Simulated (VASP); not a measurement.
# KCr (Pm-3m) in VASP: relaxation of cell and atoms with PBE

Aim: the relaxation of cell and atoms of KCr with PBE.

Program: VASP 6.6.1. These are calculated values, not measurements. Logs are shortened: lines on timing, memory, paths and dates and some standing lists are left out, and cuts for length are marked.

### 1 The cell of the first run

Symmetry: Pm-3m, No. 221, cubic system. Conventional cell: a = 4.249 Å, b = 4.249 Å, c = 4.249 Å, α = 90.00°, β = 90.00°, γ = 90.00°. Within 4.8 Å of K (site symmetry m-3m) lie 8 Cr at 3.68 Å and 6 K at 4.25 Å. Cr (site symmetry m-3m) has 8 K at 3.68 Å and 6 Cr at 4.25 Å within 4.8 Å.

### 2 Relaxation of cell and atoms, PBE, collinear spin, ferromagnetic start

INCAR reads:

```
ALGO = Normal ; EDIFF = 1E-7
EDIFFG = -0.01 ; ENCUT = 500
GGA = PE ; GGA_COMPAT = False
IBRION = 2 ; ISIF = 3
ISMEAR = 0 ; ISPIN = 2
LASPH = True ; LCHARG = False
LMAXMIX = 4 ; LORBIT = 11
LREAL = False ; LWAVE = False
MAGMOM = 0 5.16 ; NELM = 200
NELMIN = 4 ; NSW = 100
PREC = Accurate ; SIGMA = 0.1
```

KPOINTS reads:

```
k-points
0
Gamma
  14 14 14
```

POSCAR reads:

```
KCr
1.0
    4.2486297836      0.0000000000      0.0000000000
    0.0000000000      4.2486297836      0.0000000000
    0.0000000000      0.0000000000      4.2486297836
K Cr
1 1
Direct
    0.0000000000      0.0000000000      0.0000000000
    0.5000000000      0.5000000000      0.5000000000
```

Potentials or basis: VASP PAW PBE potentials, release 64 (K_sv, Cr_pv).

On the command line:

```
$ cat potpaw_PBE.64/K_sv/POTCAR potpaw_PBE.64/Cr_pv/POTCAR > POTCAR
$ mpirun -np 1 vasp_std > vasp.out
```

OUTCAR:

```text
EDIFF = 1E-7
   EDIFFG = -0.01
   ENCUT = 500
   GGA = PE
   IBRION = 2
   ISIF = 3
   ISMEAR = 0
   ISPIN = 2
   LASPH = True
   LORBIT = 11
   LREAL = False
   NELM = 200
   NELMIN = 4
   NSW = 100
   PREC = Accurate

 ion  position               nearest neighbor table
   1  0.000  0.000  0.000-
   2  0.500  0.500  0.500-

  LATTYP: Found a simple cubic cell.
 ALAT       =     4.2486297836

  Lattice vectors:

 A1 = (   4.2486297836,   0.0000000000,   0.0000000000)
 A2 = (   0.0000000000,   4.2486297836,   0.0000000000)
 A3 = (   0.0000000000,   0.0000000000,   4.2486297836)

Analysis of symmetry for initial positions (statically):
=====================================================================
 Subroutine PRICEL returns:
 Original cell was already a primitive cell.

 Routine SETGRP: Setting up the symmetry group for a
 simple cubic supercell.

 Subroutine GETGRP returns: Found 48 space group operations
 (whereof 48 operations were pure point group operations)
 out of a pool of 48 trial point group operations.

The static configuration has the point symmetry O_h .

Analysis of symmetry for dynamics (positions and initial velocities):
=====================================================================
 Subroutine PRICEL returns:
 Original cell was already a primitive cell.

 Routine SETGRP: Setting up the symmetry group for a
 simple cubic supercell.

 Subroutine GETGRP returns: Found 48 space group operations
 (whereof 48 operations were pure point group operations)
 out of a pool of 48 trial point group operations.

The dynamic configuration has the point symmetry O_h .

Analysis of structural, dynamic, and magnetic symmetry:
=====================================================================
 Subroutine PRICEL returns:
 Original cell was already a primitive cell.

 Routine SETGRP: Setting up the symmetry group for a
 simple cubic supercell.

 Subroutine GETGRP returns: Found 48 space group operations
 (whereof 48 operations were pure point group operations)
 out of a pool of 48 trial point group operations.

The overall configuration has the point symmetry O_h .

 Subroutine INISYM returns: Found 48 space group operations
 (whereof 48 operations are pure point group operations),
 and found     1 'primitive' translations

----------------------------------------------------------------------------------------

                                     Primitive cell

  volume of cell :      76.6914

  direct lattice vectors                    reciprocal lattice vectors
     4.248629784  0.000000000  0.000000000     0.235370002  0.000000000  0.000000000
     0.000000000  4.248629784  0.000000000     0.000000000  0.235370002  0.000000000
     0.000000000  0.000000000  4.248629784     0.000000000  0.000000000  0.235370002

  length of vectors
     4.248629784  4.248629784  4.248629784     0.235370002  0.235370002  0.235370002

  position of ions in fractional coordinates (direct lattice)
     0.000000000  0.000000000  0.000000000
     0.500000000  0.500000000  0.500000000

  ion indices of the primitive-cell ions
   primitive index   ion index
                 1           1
                 2           2

----------------------------------------------------------------------------------------

 KPOINTS: k-points

Automatic generation of k-mesh.
 Grid dimensions read from file:
 generate k-points for:   14   14   14

 Generating k-lattice:

  Cartesian coordinates                     Fractional coordinates (reciprocal lattice)
     0.016812143  0.000000000  0.000000000     0.071428571  0.000000000  0.000000000
     0.000000000  0.016812143  0.000000000     0.000000000  0.071428571  0.000000000
     0.000000000  0.000000000  0.016812143     0.000000000  0.000000000  0.071428571

  Length of vectors
     0.016812143  0.016812143  0.016812143

  Shift w.r.t. Gamma in fractional coordinates (k-lattice)
     0.000000000  0.000000000  0.000000000

 Subroutine IBZKPT returns following result:
 ===========================================

 Found    120 irreducible k-points:

 Following reciprocal coordinates:
            Coordinates               Weight
  0.000000  0.000000  0.000000      1.000000
  0.071429  0.000000  0.000000      6.000000
  0.142857  0.000000  0.000000      6.000000
  0.214286  0.000000  0.000000      6.000000
  0.285714  0.000000  0.000000      6.000000
  0.357143  0.000000  0.000000      6.000000
[... 16 lines left out ...]
  0.285714  0.214286  0.000000     24.000000
  0.357143  0.214286  0.000000     24.000000
 [... further k-points ...]
   k-points           NKPTS =    120   k-points in BZ     NKDIM =    120   number of bands    NBANDS=     17
   number of dos      NEDOS =    301   number of ions     NIONS =      2
   total plane-waves  NPLWV =  32768
   dimension x,y,z NGX =    32 NGY =   32 NGZ =   32
   dimension x,y,z NGXF=    64 NGYF=   64 NGZF=   64
   ions per type =               1   1
   NGX,Y,Z   is equivalent  to a cutoff of  12.52, 12.52, 12.52 a.u.
   NGXF,Y,Z  is equivalent  to a cutoff of  25.04, 25.04, 25.04 a.u.
 SYSTEM =  unknown system
   PREC   = accura    normal or accurate (medium, high low for compatibility)
   ISTART =      0    job   : 0-new  1-cont  2-samecut
   ICHARG =      2    charge: 1-file 2-atom 10-const
   ISPIN  =      2    spin polarized calculation?
   LNONCOLLINEAR =      F non collinear calculations
   LSORBIT =      F    spin-orbit coupling
   LASPH  =      T    aspherical Exc in radial PAW
   ENCUT  =  500.0 eV  36.75 Ry    6.06 a.u.   7.75  7.75  7.75*2*pi/ulx,y,z
   NELM   =    200;   NELMIN=  4; NELMDL= -5     # of ELM steps
   EDIFF  = 0.1E-06   stopping-criterion for ELM
   LREAL  =      F    real-space projection
   EDIFFG = -.1E-01   stopping-criterion for IOM
   NSW    =    100    number of steps for IOM
   IBRION =      2    ionic relax: 0-MD 1-quasi-New 2-CG
   NFREE  =      1    steps in history (QN), initial steepest desc. (CG)
   ISIF   =      3    stress and relaxation
   ISYM   =      2    0-nonsym 1-usesym 2-fastsym
   POTIM  = 0.5000    time-step for ionic-motion
   TEBEG  =    0.0;   TEEND  =   0.0 temperature during run
   PSTRESS=    0.0 pullay stress
   NELECT =      21.0000    total number of electrons
   NUPDOWN=      -1.0000    fix difference up-down
   EMIN   =  10.00;   EMAX   =-10.00  energy-range for DOS
   EFERMI =   0.00;   METHOD = LEGACY
   ISMEAR =     0;   SIGMA  =   0.10  broadening in eV -4-tet -1-fermi 0-gaus
   EFERMI_NEDOS =   21; number of points for ismear=-14 and -15
   IALGO  =     38    algorithm
   IMIX   =      4    mixing-type and parameters
     AMIX     =   0.40;   BMIX     =  1.00
     AMIX_MAG =   1.60;   BMIX_MAG =  1.00
  volume/ion in A,a.u.               =      38.35       258.77
  Fermi-wavevector in a.u.,A,eV,Ry     =   1.063079  2.008929 15.376459  1.130138
  Thomas-Fermi vector in A             =   2.198552
   LORBIT       =     11    0 simple, 1 ext, 2 COOP (PROOUT), +10 PAW based schemes
   GGA     = PE    functional components
   LHFCALC =     F    Hartree Fock is set to
   AEXX    =    0.0000 exact exchange contribution
   IVDW    =     0    specifies the selected vdW correction
   LEPSILON=     F    determine dielectric tensor
   LRPA    =     F    only Hartree local field effects (RPA)
 conjugate gradient relaxation of ions
 spin polarized calculation
 Gauss-broadening in eV      SIGMA  =   0.10
  energy-cutoff  :      500.00
  volume of cell :       76.69
 maximum number of plane-waves:      1972
 NGX is ok and might be reduce to    32

 number of electron      21.0000015 magnetization       5.1918569

 Free energy of the ion-electron system (eV)
  ---------------------------------------------------
  ext. energy  EPLUGINS =         0.00000000
  ---------------------------------------------------
  free energy    TOTEN  =        -7.98536478 eV

  energy without entropy =       -7.98122886  energy(sigma->0) =       -7.98329682

 E-fermi :   1.3122     XC(G=0):  -7.5738

 val. band max:        1.3121584503   @ k =   0.5000   0.2857   0.0714
 cond. band min:       1.3127633561   @ k =   0.5000   0.2143   0.0000
 fundamental gap:      0.0006049058
 Fermi energy:         1.3122243156

 spin component 1

 k-point     1 :       0.0000    0.0000    0.0000
  band No.  band energies     occupation
      1     -42.2711      1.00000
      2     -42.2711      1.00000
      3     -42.2711      1.00000
      4     -29.7199      1.00000
      5     -13.1850      1.00000
      6     -13.1850      1.00000
[... 9 lines left out ...]
     16       5.7105      0.00000
     17       5.7105      0.00000

 k-point     2 :       0.0714    0.0000    0.0000
  band No.  band energies     occupation
      1     -42.2711      1.00000
      2     -42.2711      1.00000
      3     -42.2711      1.00000
      4     -29.7196      1.00000
      5     -13.1910      1.00000
      6     -13.1846      1.00000
[... 9 lines left out ...]
     16       5.6887      0.00000
     17       5.6887      0.00000

 k-point     3 :       0.1429    0.0000    0.0000
  band No.  band energies     occupation
      1     -42.2713      1.00000
      2     -42.2711      1.00000
      3     -42.2711      1.00000
      4     -29.7189      1.00000
      5     -13.2076      1.00000
      6     -13.1832      1.00000
[... 392 lines left out ...]
 k-point    23 :       0.2857    0.2143    0.0000
  band No.  band energies     occupation
      1     -42.2717      1.00000
      2     -42.2714      1.00000
      3     -42.2710      1.00000
      4     -29.7144      1.00000
      5     -13.2514      1.00000
      6     -13.2223      1.00000
[... 9 lines left out ...]
     16       5.7173      0.00000
     17       5.7379      0.00000

 k-point    24 :       0.3571    0.2143    0.0000
  band No.  band energies     occupation
      1     -42.2719      1.00000
      2     -42.2714      1.00000
      3     -42.2710      1.00000
      4     -29.7133      1.00000
      5     -13.2737      1.00000
      6     -13.2197      1.00000
[... 9 lines left out ...]
     16       5.6119      0.00000
     17       5.7463      0.00000

 [... further k-points ...]

 spin component 2

 k-point     1 :       0.0000    0.0000    0.0000
  band No.  band energies     occupation
      1     -38.1240      1.00000
      2     -38.1240      1.00000
      3     -38.1240      1.00000
      4     -29.6923      1.00000
      5     -13.1647      1.00000
      6     -13.1647      1.00000
[... 9 lines left out ...]
     16       6.8839      0.00000
     17       6.8839      0.00000

 k-point     2 :       0.0714    0.0000    0.0000
  band No.  band energies     occupation
      1     -38.1241      1.00000
      2     -38.1240      1.00000
      3     -38.1240      1.00000
      4     -29.6920      1.00000
      5     -13.1704      1.00000
      6     -13.1642      1.00000
[... 9 lines left out ...]
     16       6.8200      0.00000
     17       6.8200      0.00000

 k-point     3 :       0.1429    0.0000    0.0000
  band No.  band energies     occupation
      1     -38.1243      1.00000
      2     -38.1240      1.00000
      3     -38.1240      1.00000
      4     -29.6913      1.00000
      5     -13.1864      1.00000
      6     -13.1629      1.00000
[... 392 lines left out ...]
 k-point    23 :       0.2857    0.2143    0.0000
  band No.  band energies     occupation
      1     -38.1249      1.00000
      2     -38.1245      1.00000
      3     -38.1240      1.00000
      4     -29.6868      1.00000
      5     -13.2292      1.00000
      6     -13.2013      1.00000
[... 9 lines left out ...]
     16       6.1793      0.00000
     17       6.6213      0.00000

 k-point    24 :       0.3571    0.2143    0.0000
  band No.  band energies     occupation
      1     -38.1252      1.00000
      2     -38.1245      1.00000
      3     -38.1240      1.00000
      4     -29.6857      1.00000
      5     -13.2510      1.00000
      6     -13.1988      1.00000
[... 9 lines left out ...]
     16       6.0766      0.00000
     17       6.6406      0.00000

 [... further k-points ...]

------------------------ aborting loop because EDIFF is reached ----------------------------------------

  FORCE on cell =-STRESS in cart. coord.  units (eV):
  Direction    XX          YY          ZZ          XY          YZ          ZX
  --------------------------------------------------------------------------------------
  -------------------------------------------------------------------------------------
  Total        0.0070290      0.0070290      0.0070290      0.0000000      0.0000000     -0.0000000
  in kB        0.1468434      0.1468434      0.1468434      0.0000000      0.0000000     -0.0000000
  external PRESSURE =       0.1468434 kB  Pullay stress =       0.0000000 kB

 VOLUME and BASIS-vectors are now :
 -----------------------------------------------------------------------------
  energy-cutoff  :      500.00
  volume of cell :       76.69
      direct lattice vectors                 reciprocal lattice vectors
     4.248629784  0.000000000  0.000000000     0.235370002  0.000000000  0.000000000
     0.000000000  4.248629784  0.000000000     0.000000000  0.235370002  0.000000000
     0.000000000  0.000000000  4.248629784     0.000000000  0.000000000  0.235370002

 POSITION                                       TOTAL-FORCE (eV/Angst)
 -----------------------------------------------------------------------------------
      0.00000      0.00000      0.00000         0.000000      0.000000      0.000000
      2.12431      2.12431      2.12431         0.000000      0.000000      0.000000
 -----------------------------------------------------------------------------------
    total drift:                                0.000000      0.000000     -0.000000

  FREE ENERGIE OF THE ION-ELECTRON SYSTEM (eV)
  ---------------------------------------------------
  free  energy   TOTEN  =        -7.9853647791 eV

  energy  without entropy=       -7.9812288555  energy(sigma->0) =       -7.98329682

 reached required accuracy - stopping structural energy minimisation

 total charge

# of ion       s       p       d       tot
------------------------------------------
    1        1.975   5.564   0.028   7.568
    2        0.312   6.012   4.168  10.493
--------------------------------------------------
tot          2.287  11.577   4.196  18.060

 magnetization (x)

# of ion       s       p       d       tot
------------------------------------------
    1        0.002   0.011   0.012   0.025
    2        0.087   0.021   4.144   4.252
--------------------------------------------------
tot          0.089   0.032   4.156   4.277
```

Run time: 3.7 min. Hardware: 1 thread of Oxide Virtual Turin-like, shared host; peak memory 0.33 GiB.

Results:

* Free energy: -7.9854 eV
* Pressure after relaxing: 0.0 GPa
* Net moment: 5.19 μB per cell
* Site moments: K +0.03; Cr +4.25 μB
* Valence electrons inside the program's atomic spheres: K 7.57; Cr 10.49

Final structure:
```
CELL_PARAMETERS angstrom
4.24863 0.00000 0.00000
0.00000 4.24863 0.00000
0.00000 0.00000 4.24863
ATOMIC_POSITIONS crystal
K 0.00000 0.00000 0.00000
Cr 0.50000 0.50000 0.50000
```

Caveat: the relaxation stopped at its first step, so nothing moved.
